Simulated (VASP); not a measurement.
# SiO2: single point with PBE

Crystal: SiO2.

```
Si O
1.0
    -4.50525    4.50525    2.63651
     4.50525   -4.50525    2.63651
     4.46363    4.54688   -2.61215
Si O
4 8
Cartesian
  1.5937 1.5944 0.0113
  -2.8970 2.9257 2.6365
  2.8970 -2.9257 2.6365
  2.8699 2.9525 2.6496
  2.2318 2.2734 1.3304
  2.2526 -2.2526 1.3183
  -2.2526 2.2526 1.3183
  2.2318 2.2734 -1.3061
  1.9380 0.0090 0.0076
  -0.0332 7.2175 0.0168
  -0.0084 1.8346 0.0075
  7.0309 0.0327 0.0168
```

This cell differs from its parent crystal: shear of c along a, cell held: +1.0 %, then relaxed in part.

```yaml
Program: VASP 6.6.1
Task: single point
Functional: PBE
Potentials_or_basis: VASP PAW PBE potentials, release 64 (Si, O)
Cutoff: 520 eV
k_mesh: 6 × 6 × 6
Occupations: gaussian, width 0.02 eV
Spin: no spin polarisation
Dipole_correction: no
Further_INCAR_settings: ALGO = Normal; EDIFF = 1e-06; NBANDS = 44
```

| Quantity | Value |
| --- | --- |
| Pressure | -0.1 GPa |
| Largest force | 0.032 eV/Å |
| Band gap on the k mesh | 5.35 eV |

Forces on the atoms (eV/Å):
```
Si   0.023  0.022  0.005
Si   0.023 -0.022  0.000
Si  -0.023  0.022  0.000
Si  -0.023 -0.022 -0.005
O    0.000  0.000  0.000
O    0.000  0.000  0.000
O    0.000  0.000  0.000
O    0.000  0.000  0.000
O   -0.013  0.001 -0.001
O    0.001  0.011  0.001
O   -0.001 -0.011 -0.001
O    0.013 -0.001  0.001
```

Stress tensor (GPa, compression positive):
```
-0.04  0.00 -0.13
 0.00 -0.10 -0.13
-0.13 -0.13 -0.10
```

Levels at points of the mesh, in eV from the valence-band top:
```tsv
k point	band 30	band 31	band 32	band 33	band 34	band 35
(0.00, 0.00, 0.00)	-0.65	-0.02	0.00	5.35	8.24	8.40
(0.50, 0.00, 0.00)	-0.75	-0.55	-0.25	7.50	7.68	8.58
(0.00, 0.50, 0.00)	-0.77	-0.58	-0.26	7.51	7.68	8.59
(0.50, 0.50, 0.00)	-0.39	-0.37	-0.24	6.49	6.88	8.47
(0.00, 0.00, 0.50)	-0.39	-0.37	-0.24	6.49	6.88	8.47
(0.50, 0.00, 0.50)	-0.75	-0.59	-0.27	7.50	7.69	8.58
(0.00, 0.50, 0.50)	-0.73	-0.56	-0.26	7.49	7.69	8.57
(0.50, 0.50, 0.50)	-0.20	-0.01	0.00	7.42	7.43	7.56
```

Wall time 35 min on 1 thread of Oxide Virtual Turin-like Processor, with other jobs on the host, peak memory 0.82 GiB.

Caveat: the cell differs from its parent crystal (shear of c along a, cell held: +1.0 %, then relaxed in part). A k mesh can miss the band edges.
